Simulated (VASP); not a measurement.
# SnO in VASP: single point with PBE+D3(BJ)

Aim: the single point of SnO with PBE+D3(BJ).

Everything below comes from runs of VASP 6.6.1. Logs are shortened: lines on timing, memory, paths and dates and some standing lists are left out, and cuts for length are marked.

**1. The cell of the first run**

The cell holds a slab with vacuum, 8 atoms: a = 3.820 Å, b = 3.820 Å, c = 22.226 Å, α = 90.00°, β = 90.00°, γ = 90.00°.

**2. Single point, PBE+D3(BJ) (layers slid over each other, then relaxed in part)**

The input, INCAR:

```
ALGO     = Normal         # electronic algorithm
DIPOL    = 0.5 0.5 0.364
EDIFF    = 1E-6           # SCF threshold, eV
ENCUT    = 520            # plane-wave cutoff, eV
GGA      = PE             # functional
GGA_COMPAT= F            
IDIPOL   = 3            
ISIF     = 2              # what is computed and relaxed
ISMEAR   = 0              # smearing method
IVDW     = 12             # dispersion correction
LASPH    = T              # aspherical terms in the spheres
LCHARG   = F              # write CHGCAR
LDIPOL   = T            
LREAL    = F              # projectors in reciprocal space
LWAVE    = F              # write WAVECAR
NBANDS   = 50             # bands
NELM     = 120            # most SCF steps
NELMDL   = -8           
PREC     = Accurate       # precision mode
SIGMA    = 0.05           # smearing width, eV
```

The input, KPOINTS:

```
k-points
0
Gamma
  7 7 1
```

The input, POSCAR:

```
SnO
1.0
    3.8201631401      0.0000000000      0.0000000000
    0.0000000000      3.8201631401      0.0000000000
    0.0000000000      0.0000000000     22.2260824966
Sn O
4 4
Direct
    0.7500000000      0.2500000000      0.2024648294
    0.2500000000      0.7500000000      0.3080390395
    0.7500000000      1.2500000000      0.4193189710
    0.2500000000      1.7500000000      0.5248961559
    0.2500000000      0.2500000000      0.2553064223
    0.7500000000      0.7500000000      0.2553090451
    0.2500000000      1.2500000000      0.4720404207
    0.7500000000      1.7500000000      0.4720430153
```

Potentials or basis: VASP PAW PBE potentials, release 64 (Sn_d, O).

On the command line:

```console
$ cat potpaw_PBE.64/Sn_d/POTCAR potpaw_PBE.64/O/POTCAR > POTCAR
$ mpirun -np 1 vasp_std > vasp.out
```

OUTCAR:

```text
EDIFF = 1E-6
   ENCUT = 520
   GGA = PE
   ISIF = 2
   ISMEAR = 0
   IVDW = 12
   LASPH = T
   LREAL = F
   NELM = 120
   NELMDL = -8
   PREC = Accurate
 IVDW          = 12

 ion  position               nearest neighbor table
   1  0.750  0.250  0.202-   5 2.24   5 2.24   6 2.24   6 2.24   2 3.58   2 3.58   2 3.58   2 3.58

   2  0.250  0.750  0.308-   6 2.24   6 2.24   5 2.24   5 2.24   1 3.58   1 3.58   1 3.58   1 3.58
                             3 3.66   3 3.66   3 3.66   3 3.66
   3  0.750  0.250  0.419-   7 2.24   7 2.24   8 2.24   8 2.24   4 3.58   4 3.58   4 3.58   4 3.58
                             2 3.66   2 3.66   2 3.66   2 3.66
   4  0.250  0.750  0.525-   8 2.24   8 2.24   7 2.24   7 2.24   3 3.58   3 3.58   3 3.58   3 3.58

   5  0.250  0.250  0.255-   2 2.24   2 2.24   1 2.24   1 2.24
   6  0.750  0.750  0.255-   2 2.24   2 2.24   1 2.24   1 2.24
   7  0.250  0.250  0.472-   3 2.24   3 2.24   4 2.24   4 2.24
   8  0.750  0.750  0.472-   3 2.24   3 2.24   4 2.24   4 2.24

  LATTYP: Found a simple tetragonal cell.
 ALAT       =     3.8201631401
 C/A-ratio  =     5.8180977308

  Lattice vectors:

 A1 = (   3.8201631401,   0.0000000000,   0.0000000000)
 A2 = (   0.0000000000,   3.8201631401,   0.0000000000)
 A3 = (   0.0000000000,   0.0000000000,  22.2260824966)

Analysis of symmetry for initial positions (statically):
=====================================================================
 Subroutine PRICEL returns:
 Original cell was already a primitive cell.

 Routine SETGRP: Setting up the symmetry group for a
 simple tetragonal supercell.

 Subroutine GETGRP returns: Found  8 space group operations
 (whereof  2 operations were pure point group operations)
 out of a pool of 16 trial point group operations.

The static configuration has the point symmetry C_1h.
 The point group associated with its full space group is C_4v.

Analysis of symmetry for dynamics (positions and initial velocities):
=====================================================================
 Subroutine PRICEL returns:
 Original cell was already a primitive cell.

 Routine SETGRP: Setting up the symmetry group for a
 simple tetragonal supercell.

 Subroutine GETGRP returns: Found  8 space group operations
 (whereof  2 operations were pure point group operations)
 out of a pool of 16 trial point group operations.

The dynamic configuration has the point symmetry C_1h.
 The point group associated with its full space group is C_4v.

 Subroutine INISYM returns: Found  8 space group operations
 (whereof  2 operations are pure point group operations),
 and found     1 'primitive' translations

----------------------------------------------------------------------------------------

                                     Primitive cell

  volume of cell :     324.3596

  direct lattice vectors                    reciprocal lattice vectors
     3.820163140  0.000000000  0.000000000     0.261768925  0.000000000  0.000000000
     0.000000000  3.820163140  0.000000000     0.000000000  0.261768925  0.000000000
     0.000000000  0.000000000 22.226082497     0.000000000  0.000000000  0.044992184

  length of vectors
     3.820163140  3.820163140 22.226082497     0.261768925  0.261768925  0.044992184

  position of ions in fractional coordinates (direct lattice)
     0.750000000  0.250000000  0.202464829
     0.250000000  0.750000000  0.308039040
     0.750000000  0.250000000  0.419318971
     0.250000000  0.750000000  0.524896156
     0.250000000  0.250000000  0.255306422
     0.750000000  0.750000000  0.255309045
     0.250000000  0.250000000  0.472040421
     0.750000000  0.750000000  0.472043015

  ion indices of the primitive-cell ions
   primitive index   ion index
                 1           1
                 2           2
                 3           3
                 4           4
                 5           5
                 6           6
                 7           7
                 8           8

----------------------------------------------------------------------------------------

 KPOINTS: k-points

Automatic generation of k-mesh.
 Grid dimensions read from file:
 generate k-points for:    7    7    1

 Generating k-lattice:

  Cartesian coordinates                     Fractional coordinates (reciprocal lattice)
     0.037395561  0.000000000  0.000000000     0.142857143  0.000000000  0.000000000
     0.000000000  0.037395561  0.000000000     0.000000000  0.142857143  0.000000000
     0.000000000  0.000000000  0.044992184     0.000000000  0.000000000  1.000000000

  Length of vectors
     0.037395561  0.037395561  0.044992184

  Shift w.r.t. Gamma in fractional coordinates (k-lattice)
     0.000000000  0.000000000  0.000000000

 Subroutine IBZKPT returns following result:
 ===========================================

 Found     10 irreducible k-points:

 Following reciprocal coordinates:
            Coordinates               Weight
  0.000000  0.000000  0.000000      1.000000
  0.142857  0.000000  0.000000      4.000000
  0.285714  0.000000  0.000000      4.000000
  0.428571  0.000000  0.000000      4.000000
  0.142857  0.142857  0.000000      4.000000
  0.285714  0.142857  0.000000      8.000000
  0.428571  0.142857  0.000000      8.000000
  0.285714  0.285714  0.000000      4.000000
  0.428571  0.285714  0.000000      8.000000
  0.428571  0.428571  0.000000      4.000000
   k-points           NKPTS =     10   k-points in BZ     NKDIM =     10   number of bands    NBANDS=     50
   number of dos      NEDOS =    301   number of ions     NIONS =      8
   total plane-waves  NPLWV = 131712
   dimension x,y,z NGX =    28 NGY =   28 NGZ =  168
   dimension x,y,z NGXF=    56 NGYF=   56 NGZF=  336
   ions per type =               4   4
   NGX,Y,Z   is equivalent  to a cutoff of  12.19, 12.19, 12.57 a.u.
   NGXF,Y,Z  is equivalent  to a cutoff of  24.37, 24.37, 25.13 a.u.
 SYSTEM =  unknown system
   PREC   = accura    normal or accurate (medium, high low for compatibility)
   ISTART =      0    job   : 0-new  1-cont  2-samecut
   ICHARG =      2    charge: 1-file 2-atom 10-const
   ISPIN  =      1    spin polarized calculation?
   LNONCOLLINEAR =      F non collinear calculations
   LSORBIT =      F    spin-orbit coupling
   LASPH  =      T    aspherical Exc in radial PAW
   ENCUT  =  520.0 eV  38.22 Ry    6.18 a.u.   7.10  7.10 41.33*2*pi/ulx,y,z
   NELM   =    120;   NELMIN=  2; NELMDL= -8     # of ELM steps
   EDIFF  = 0.1E-05   stopping-criterion for ELM
   LREAL  =      F    real-space projection
   EDIFFG = 0.1E-04   stopping-criterion for IOM
   NSW    =      0    number of steps for IOM
   IBRION =     -1    ionic relax: 0-MD 1-quasi-New 2-CG
   NFREE  =      0    steps in history (QN), initial steepest desc. (CG)
   ISIF   =      2    stress and relaxation
   ISYM   =      2    0-nonsym 1-usesym 2-fastsym
   POTIM  = 0.5000    time-step for ionic-motion
   TEBEG  =    0.0;   TEEND  =   0.0 temperature during run
   PSTRESS=    0.0 pullay stress
   NELECT =      80.0000    total number of electrons
   NUPDOWN=      -1.0000    fix difference up-down
   EMIN   =  10.00;   EMAX   =-10.00  energy-range for DOS
   EFERMI =   0.00;   METHOD = LEGACY
   ISMEAR =     0;   SIGMA  =   0.05  broadening in eV -4-tet -1-fermi 0-gaus
   EFERMI_NEDOS =   21; number of points for ismear=-14 and -15
   IALGO  =     38    algorithm
   IMIX   =      4    mixing-type and parameters
     AMIX     =   0.40;   BMIX     =  1.00
     AMIX_MAG =   1.60;   BMIX_MAG =  1.00
  volume/ion in A,a.u.               =      40.54       273.61
  Fermi-wavevector in a.u.,A,eV,Ry     =   1.026666  1.940118 14.341131  1.054043
  Thomas-Fermi vector in A             =   2.160571
   LORBIT       =      0    0 simple, 1 ext, 2 COOP (PROOUT), +10 PAW based schemes
   GGA     = PE    functional components
   LHFCALC =     F    Hartree Fock is set to
   AEXX    =    0.0000 exact exchange contribution
   IVDW    =    12    specifies the selected vdW correction
   LEPSILON=     F    determine dielectric tensor
   LRPA    =     F    only Hartree local field effects (RPA)
 non-spin polarized calculation
 Gauss-broadening in eV      SIGMA  =   0.05
  energy-cutoff  :      520.00
  volume of cell :      324.36
 maximum number of plane-waves:      8769
   NGX = 15   NGY = 15   NGZ = 83

 dipolmoment           0.000000      0.000000      0.000038 electrons x Angstroem

 number of electron      79.9999970 magnetization

 dipolmoment           0.000000      0.000000     -0.000187 electrons x Angstroem

 Free energy of the ion-electron system (eV)
  ---------------------------------------------------
  ext. energy  EPLUGINS =         0.00000000
  ---------------------------------------------------
  free energy    TOTEN  =       -45.26955165 eV

  energy without entropy =      -45.26955165  energy(sigma->0) =      -45.26955165

 E-fermi :   0.6078     XC(G=0):  -5.0772

 val. band max:        0.3628796360   @ k =   0.1429   0.0000   0.0000
 cond. band min:       1.5987563656   @ k =   0.4286   0.4286   0.0000
 fundamental gap:      1.2358767295
 Fermi energy:         0.6077723535

 k-point     1 :       0.0000    0.0000    0.0000
  band No.  band energies     occupation
      1     -21.1326      2.00000
      2     -21.1218      2.00000
      3     -20.7574      2.00000
      4     -20.7485      2.00000
      5     -20.7433      2.00000
      6     -20.7432      2.00000
[... 42 lines left out ...]
     49       5.5752      0.00000
     50       5.5752      0.00000

 k-point     2 :       0.1429    0.0000    0.0000
  band No.  band energies     occupation
      1     -21.1224      2.00000
      2     -21.1139      2.00000
      3     -20.7728      2.00000
      4     -20.7510      2.00000
      5     -20.7413      2.00000
      6     -20.7375      2.00000
[... 42 lines left out ...]
     49       5.3761      0.00000
     50       5.7312      0.00000

 k-point     3 :       0.2857    0.0000    0.0000
  band No.  band energies     occupation
      1     -21.0942      2.00000
      2     -21.0919      2.00000
      3     -20.8734      2.00000
      4     -20.8524      2.00000
      5     -20.7411      2.00000
      6     -20.7390      2.00000
[... 42 lines left out ...]
     49       5.8633      0.00000
     50       6.1488      0.00000

 k-point     4 :       0.4286    0.0000    0.0000
  band No.  band energies     occupation
      1     -21.0522      2.00000
      2     -21.0461      2.00000
      3     -20.9808      2.00000
      4     -20.9669      2.00000
      5     -20.7462      2.00000
      6     -20.7431      2.00000
[... 257 lines left out ...]
 k-point     9 :       0.4286    0.2857    0.0000
  band No.  band energies     occupation
      1     -21.0671      2.00000
      2     -21.0581      2.00000
      3     -21.0243      2.00000
      4     -21.0164      2.00000
      5     -20.7394      2.00000
      6     -20.7357      2.00000
[... 42 lines left out ...]
     49       6.0363      0.00000
     50       6.0998      0.00000

 k-point    10 :       0.4286    0.4286    0.0000
  band No.  band energies     occupation
      1     -21.0768      2.00000
      2     -21.0628      2.00000
      3     -21.0605      2.00000
      4     -21.0465      2.00000
      5     -20.7398      2.00000
      6     -20.7376      2.00000
[... 42 lines left out ...]
     49       6.5593      0.00000
     50       6.5981      0.00000

------------------------ aborting loop because EDIFF is reached ----------------------------------------

 vacuum level on the upper side and lower side of the slab       (xc-potential included)        -0.145        -0.144

 Edisp (eV)   -1.46132

 E8    (eV) :    -0.6502

  FORCE on cell =-STRESS in cart. coord.  units (eV):
  Direction    XX          YY          ZZ          XY          YZ          ZX
  --------------------------------------------------------------------------------------
  -------------------------------------------------------------------------------------
  Total       0.51019     0.51019     0.28210     0.00000     0.00000     0.00000
  in kB       2.52009     2.52009     1.39343     0.00000     0.00000     0.00000
  external pressure =        2.14 kB  Pullay stress =        0.00 kB

 VOLUME and BASIS-vectors are now :
 -----------------------------------------------------------------------------
  energy-cutoff  :      520.00
  volume of cell :      324.36
      direct lattice vectors                 reciprocal lattice vectors
     3.820163140  0.000000000  0.000000000     0.261768925  0.000000000  0.000000000
     0.000000000  3.820163140  0.000000000     0.000000000  0.261768925  0.000000000
     0.000000000  0.000000000 22.226082497     0.000000000  0.000000000  0.044992184

 POSITION                                       TOTAL-FORCE (eV/Angst)
 -----------------------------------------------------------------------------------
      2.86512      0.95504      4.50000         0.000000      0.000000     -0.098258
      0.95504      2.86512      6.84650        -0.000000      0.000000      0.090704
      2.86512      0.95504      9.31982        -0.000000      0.000000     -0.093247
      0.95504      2.86512     11.66639        -0.000000     -0.000000      0.094661
      0.95504      0.95504      5.67446        -0.000000      0.000000      0.005294
      2.86512      2.86512      5.67452        -0.000000      0.000000      0.005294
      0.95504      0.95504     10.49161        -0.000000      0.000000     -0.002224
      2.86512      2.86512     10.49167        -0.000000     -0.000000     -0.002224
 -----------------------------------------------------------------------------------
    total drift:                                0.000000      0.000000     -0.000536

  FREE ENERGIE OF THE ION-ELECTRON SYSTEM (eV)
  ---------------------------------------------------
  free  energy   TOTEN  =       -46.7308698995 eV

  energy  without entropy=      -46.7308698995  energy(sigma->0) =      -46.73086990

 vacuum level on the upper side and lower side of the slab         4.773         4.775
```

Wall time 5.2 min (1 thread of Oxide Virtual Turin-like, shared host); peak memory 0.37 GiB.

Results:

| Property | Result |
| --- | --- |
| Free energy | -46.7309 eV |
| Largest force | 0.098 eV/Å |
| Band gap on the k mesh | 1.24 eV (least direct gap 2.18 eV) |
| Dispersion energy per atom | -0.183 eV |

Forces in eV/Å, atoms in the order of the input:
```
Sn   0.000  0.000 -0.098
Sn   0.000  0.000  0.091
Sn   0.000  0.000 -0.093
Sn   0.000  0.000  0.095
O    0.000  0.000  0.005
O    0.000  0.000  0.005
O    0.000  0.000 -0.002
O    0.000  0.000 -0.002
```

Levels at points of the mesh, in eV from the valence-band top:
```
           k point  band 37  band 38  band 39  band 40  band 41  band 42  band 43  band 44
(0.00, 0.00, 0.00)    -2.59    -2.59    -1.26    -0.03     2.15     2.24     2.37     3.72
```

Caveat: the cell differs from its parent crystal (layers slid over each other, then relaxed in part); spin-orbit coupling is left out, which moves the levels of the heavy elements.
